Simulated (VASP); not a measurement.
# WSe3 (P6_3/mmc) in VASP: notebook

WSe3 is run at these levels: PBE; tasks: single point, relaxation of cell and atoms.

Everything below comes from runs of VASP 6.6.1. Logs are shortened: lines on timing, memory, paths and dates and some standing lists are left out, and cuts for length are marked.

## 1. The cell of the first run

It takes space group P6_3/mmc (No. 194, hexagonal). The conventional cell has a = 10.065 Å, b = 10.065 Å, c = 3.059 Å, α = 90.00°, β = 90.00°, γ = 120.00°. Within 3.3 Å of W (site symmetry -6m2) lie 6 Se at 2.51 Å and 2 W at 3.06 Å. Within 3.3 Å of Se (site symmetry mm2) lie 2 W at 2.51 Å and 2 Se at 3.06 Å.

The cell was generated, and may not be a known phase.

## 2. Single point, PBE, collinear spin, zero start

INCAR

```
SYSTEM = WSe3
PREC = Accurate
ENCUT = 520
EDIFF = 1E-6
ISMEAR = 0
SIGMA = 0.1
LREAL = .FALSE.
LASPH = .TRUE.
NELM = 150
ALGO = Normal
ISIF = 2
LWAVE = .FALSE.
LCHARG = .FALSE.
ISPIN = 2
MAGMOM = 0 0 0 0 0 0 0 0
LORBIT = 11
LMAXMIX = 4
GGA = PE
NBANDS = 46
```

KPOINTS

```
Automatic mesh
0
G
  6 3 3
  0 0 0
```

POSCAR

```
WSe3
1.0
    0.0000000000      0.0000000000      3.0590835039
   10.0645708542      0.0000000045      0.0000000000
   -5.0322854310      8.7161740357      0.0000000000
W Se
2 6
Direct
    0.2500000000      0.6666666667      0.3333333333
    0.7500000000      0.3333333333      0.6666666667
    0.7500000000      0.4383049373      0.2191524687
    0.7500000000      0.7808475313      0.2191524687
    0.7500000000      0.7808475313      0.5616950627
    0.2500000000      0.5616950627      0.7808475313
    0.2500000000      0.2191524687      0.7808475313
    0.2500000000      0.2191524687      0.4383049373
```

Potentials or basis: VASP PAW PBE potentials, release 64 (W_sv, Se).

On the command line:

```
cat potpaw_PBE.64/W_sv/POTCAR potpaw_PBE.64/Se/POTCAR > POTCAR
mpirun -np 1 vasp_std > vasp.out
```

OUTCAR:

```text
SYSTEM = WSe3
   PREC = Accurate
   ENCUT = 520
   EDIFF = 1E-6
   ISMEAR = 0
   LREAL = .FALSE.
   LASPH = .TRUE.
   NELM = 150
   ISIF = 2
   ISPIN = 2
   LORBIT = 11
   GGA = PE

 ion  position               nearest neighbor table
   1  0.250  0.667  0.333-   4 2.51   4 2.51   3 2.51   3 2.51   5 2.51   5 2.51
   2  0.750  0.333  0.667-   7 2.51   7 2.51   6 2.51   6 2.51   8 2.51   8 2.51
   3  0.750  0.438  0.219-   1 2.51   1 2.51
   4  0.750  0.781  0.219-   1 2.51   1 2.51
   5  0.750  0.781  0.562-   1 2.51   1 2.51
   6  0.250  0.562  0.781-   2 2.51   2 2.51
   7  0.250  0.219  0.781-   2 2.51   2 2.51
   8  0.250  0.219  0.438-   2 2.51   2 2.51

  LATTYP: Found a hexagonal cell.
 ALAT       =    10.0645708542
 C/A-ratio  =     0.3039457467

  Lattice vectors:

 A1 = (  10.0645708542,   0.0000000045,   0.0000000000)
 A2 = (  -5.0322854310,   8.7161740357,   0.0000000000)
 A3 = (   0.0000000000,   0.0000000000,   3.0590835039)

Analysis of symmetry for initial positions (statically):
=====================================================================
 Subroutine PRICEL returns:
 Original cell was already a primitive cell.

 Routine SETGRP: Setting up the symmetry group for a
 hexagonal supercell.

 Subroutine GETGRP returns: Found 24 space group operations
 (whereof 12 operations were pure point group operations)
 out of a pool of 24 trial point group operations.

The static configuration has the point symmetry D_3d.
 The point group associated with its full space group is D_6h.

Analysis of symmetry for dynamics (positions and initial velocities):
=====================================================================
 Subroutine PRICEL returns:
 Original cell was already a primitive cell.

 Routine SETGRP: Setting up the symmetry group for a
 hexagonal supercell.

 Subroutine GETGRP returns: Found 24 space group operations
 (whereof 12 operations were pure point group operations)
 out of a pool of 24 trial point group operations.

The dynamic configuration has the point symmetry D_3d.
 The point group associated with its full space group is D_6h.

Analysis of structural, dynamic, and magnetic symmetry:
=====================================================================
 Subroutine PRICEL returns:
 Original cell was already a primitive cell.

 Routine SETGRP: Setting up the symmetry group for a
 hexagonal supercell.

 Subroutine GETGRP returns: Found 24 space group operations
 (whereof 12 operations were pure point group operations)
 out of a pool of 24 trial point group operations.

The overall configuration has the point symmetry D_3d.
 The point group associated with its full space group is D_6h.

 Subroutine INISYM returns: Found 24 space group operations
 (whereof 12 operations are pure point group operations),
 and found     1 'primitive' translations

----------------------------------------------------------------------------------------

                                     Primitive cell

  volume of cell :     268.3567

  direct lattice vectors                    reciprocal lattice vectors
     0.000000000  0.000000000  3.059083504     0.000000000  0.000000000  0.326895294
    10.064570854  0.000000004  0.000000000     0.099358434  0.057364619  0.000000000
    -5.032285431  8.716174036  0.000000000    -0.000000000  0.114729237  0.000000000

  length of vectors
     3.059083504 10.064570854 10.064570854     0.326895294  0.114729237  0.114729237

  position of ions in fractional coordinates (direct lattice)
     0.250000000  0.666666667  0.333333333
     0.750000000  0.333333333  0.666666667
     0.750000000  0.438304937  0.219152469
     0.750000000  0.780847531  0.219152469
     0.750000000  0.780847531  0.561695063
     0.250000000  0.561695063  0.780847531
     0.250000000  0.219152469  0.780847531
     0.250000000  0.219152469  0.438304937

  ion indices of the primitive-cell ions
   primitive index   ion index
                 1           1
                 2           2
                 3           3
                 4           4
[... 47 lines left out ...]
   total plane-waves  NPLWV = 153600
   dimension x,y,z NGX =    24 NGY =   80 NGZ =   80
   dimension x,y,z NGXF=    48 NGYF=  160 NGZF=  160
   ions per type =               2   6
   NGX,Y,Z   is equivalent  to a cutoff of  13.04, 13.21, 13.21 a.u.
   NGXF,Y,Z  is equivalent  to a cutoff of  26.09, 26.43, 26.43 a.u.
 SYSTEM =  WSe3
   PREC   = accura    normal or accurate (medium, high low for compatibility)
   ISTART =      0    job   : 0-new  1-cont  2-samecut
   ICHARG =      2    charge: 1-file 2-atom 10-const
   ISPIN  =      2    spin polarized calculation?
   LNONCOLLINEAR =      F non collinear calculations
   LSORBIT =      F    spin-orbit coupling
   LASPH  =      T    aspherical Exc in radial PAW
   ENCUT  =  520.0 eV  38.22 Ry    6.18 a.u.   5.69 18.71 18.71*2*pi/ulx,y,z
   NELM   =    150;   NELMIN=  2; NELMDL= -5     # of ELM steps
   EDIFF  = 0.1E-05   stopping-criterion for ELM
   LREAL  =      F    real-space projection
   EDIFFG = 0.1E-04   stopping-criterion for IOM
   NSW    =      0    number of steps for IOM
   IBRION =     -1    ionic relax: 0-MD 1-quasi-New 2-CG
   NFREE  =      0    steps in history (QN), initial steepest desc. (CG)
   ISIF   =      2    stress and relaxation
   ISYM   =      2    0-nonsym 1-usesym 2-fastsym
   POTIM  = 0.5000    time-step for ionic-motion
   TEBEG  =    0.0;   TEEND  =   0.0 temperature during run
   PSTRESS=    0.0 pullay stress
   NELECT =      64.0000    total number of electrons
   NUPDOWN=      -1.0000    fix difference up-down
   EMIN   =  10.00;   EMAX   =-10.00  energy-range for DOS
   EFERMI =   0.00;   METHOD = LEGACY
   ISMEAR =     0;   SIGMA  =   0.10  broadening in eV -4-tet -1-fermi 0-gaus
   EFERMI_NEDOS =   21; number of points for ismear=-14 and -15
   IALGO  =     38    algorithm
   IMIX   =      4    mixing-type and parameters
     AMIX     =   0.40;   BMIX     =  1.00
     AMIX_MAG =   1.60;   BMIX_MAG =  1.00
  volume/ion in A,a.u.               =      33.54       226.37
  Fermi-wavevector in a.u.,A,eV,Ry     =   1.015229  1.918505 14.023386  1.030690
  Thomas-Fermi vector in A             =   2.148503
   LORBIT       =     11    0 simple, 1 ext, 2 COOP (PROOUT), +10 PAW based schemes
   GGA     = PE    functional components
   LHFCALC =     F    Hartree Fock is set to
   AEXX    =    0.0000 exact exchange contribution
   IVDW    =     0    specifies the selected vdW correction
   LEPSILON=     F    determine dielectric tensor
   LRPA    =     F    only Hartree local field effects (RPA)
 spin polarized calculation
 Gauss-broadening in eV      SIGMA  =   0.10
  energy-cutoff  :      520.00
  volume of cell :      268.36
 maximum number of plane-waves:      7260
 NGX is ok and might be reduce to    24

 number of electron      64.0000004 magnetization       0.0000008

 number of electron      64.0000004 magnetization      -0.0000001

 Free energy of the ion-electron system (eV)
  ---------------------------------------------------
  ext. energy  EPLUGINS =         0.00000000
  ---------------------------------------------------
  free energy    TOTEN  =       -48.64314796 eV

  energy without entropy =      -48.63512793  energy(sigma->0) =      -48.63913794

 E-fermi :   1.6337     XC(G=0):  -7.7655

 val. band max:        1.6003820294   @ k =   0.3333   0.0000   0.0000
 cond. band min:       1.7512585144   @ k =   0.5000   0.3333   0.0000
 fundamental gap:      0.1508764850
 Fermi energy:         1.6336744740

 spin component 1

 k-point     1 :       0.0000    0.0000    0.0000
  band No.  band energies     occupation
      1     -73.3205      1.00000
      2     -73.3205      1.00000
      3     -37.5623      1.00000
      4     -37.5623      1.00000
      5     -37.5623      1.00000
      6     -37.5623      1.00000
[... 553 lines left out ...]
     43       6.2110      0.00000
     44       6.2110      0.00000
 Fermi energy:         1.6336744740

 spin component 2

 k-point     1 :       0.0000    0.0000    0.0000
  band No.  band energies     occupation
      1     -73.3205      1.00000
      2     -73.3205      1.00000
      3     -37.5623      1.00000
      4     -37.5623      1.00000
      5     -37.5622      1.00000
      6     -37.5622      1.00000
[... 553 lines left out ...]
     43       6.2110      0.00000
     44       6.2110      0.00000
 [bands above 44 left out]

------------------------ aborting loop because EDIFF is reached ----------------------------------------

  FORCE on cell =-STRESS in cart. coord.  units (eV):
  Direction    XX          YY          ZZ          XY          YZ          ZX
  --------------------------------------------------------------------------------------
  -------------------------------------------------------------------------------------
  Total        0.3286421      0.3286421      0.3252252     -0.0000000      0.0000000      0.0000000
  in kB        1.9621005      1.9621005      1.9417009     -0.0000000      0.0000000      0.0000000
  external PRESSURE =       1.9553006 kB  Pullay stress =       0.0000000 kB

 VOLUME and BASIS-vectors are now :
 -----------------------------------------------------------------------------
  energy-cutoff  :      520.00
  volume of cell :      268.36
      direct lattice vectors                 reciprocal lattice vectors
     0.000000000  0.000000000  3.059083504     0.000000000  0.000000000  0.326895294
    10.064570854  0.000000004  0.000000000     0.099358434  0.057364619  0.000000000
    -5.032285431  8.716174036  0.000000000    -0.000000000  0.114729237  0.000000000

 POSITION                                       TOTAL-FORCE (eV/Angst)
 -----------------------------------------------------------------------------------
      5.03229      2.90539      0.76477        -0.000000     -0.000000      0.000000
     -0.00000      5.81078      2.29431        -0.000000     -0.000000      0.000000
      3.30851      1.91017      2.29431        -0.043331     -0.025017      0.000000
      6.75606      1.91017      2.29431         0.043331     -0.025017      0.000000
      5.03229      4.89583      2.29431        -0.000000      0.050034      0.000000
      1.72377      6.80600      0.76477         0.043331      0.025017      0.000000
     -1.72377      6.80600      0.76477        -0.043331      0.025017      0.000000
     -0.00000      3.82034      0.76477         0.000000     -0.050034      0.000000
 -----------------------------------------------------------------------------------
    total drift:                                0.000001     -0.000000      0.000000

  FREE ENERGIE OF THE ION-ELECTRON SYSTEM (eV)
  ---------------------------------------------------
  free  energy   TOTEN  =       -48.6431479589 eV

  energy  without entropy=      -48.6351279300  energy(sigma->0) =      -48.63913794

 total charge

# of ion       s       p       d       tot
------------------------------------------
    1        2.355   6.271   3.321  11.947
    2        2.355   6.271   3.321  11.947
    3        1.486   2.293   0.048   3.826
    4        1.486   2.293   0.048   3.826
    5        1.486   2.293   0.048   3.826
    6        1.486   2.293   0.048   3.826
    7        1.486   2.293   0.048   3.826
    8        1.486   2.293   0.048   3.826
--------------------------------------------------
tot         13.623  26.298   6.930  46.851

 magnetization (x)

# of ion       s       p       d       tot
------------------------------------------
    1       -0.000  -0.000   0.000   0.000
    2       -0.000  -0.000   0.000   0.000
    3        0.000   0.000   0.000   0.000
    4        0.000   0.000   0.000   0.000
    5        0.000   0.000   0.000   0.000
    6        0.000   0.000   0.000   0.000
    7        0.000   0.000   0.000   0.000
    8        0.000   0.000   0.000   0.000
--------------------------------------------------
tot          0.000   0.000   0.000   0.000
```

It took 3.3 min on 1 thread of Intel Xeon 6975P-C (Granite Rapids), shared host; peak memory 0.6 GiB.

What came out:

| Property | Result |
| --- | --- |
| Free energy | -48.6431 eV |
| Pressure | 0.2 GPa |
| Largest force | 0.050 eV/Å |
| Band gap on the k mesh | 0.15 eV (least direct gap 0.28 eV) |
| Net moment | 0.00 μB per cell |
| Valence electrons inside the program's atomic spheres | W 11.95; Se 3.83 |

Forces in eV/Å, atoms in the order of the input:
```
W    0.000  0.000  0.000
W    0.000  0.000  0.000
Se  -0.043 -0.025  0.000
Se   0.043 -0.025  0.000
Se   0.000  0.050  0.000
Se   0.043  0.025  0.000
Se  -0.043  0.025  0.000
Se   0.000 -0.050  0.000
```

Caveat: spin-orbit coupling is left out, which moves the levels of the heavy elements; this functional lacks dispersion, which binds layers or chains, so the pressure and a relaxed spacing across them are unreliable.

(Part 1 of 2 ends here.)

The gap in the log of VASP goes by the Fermi energy; the results here count the filled bands.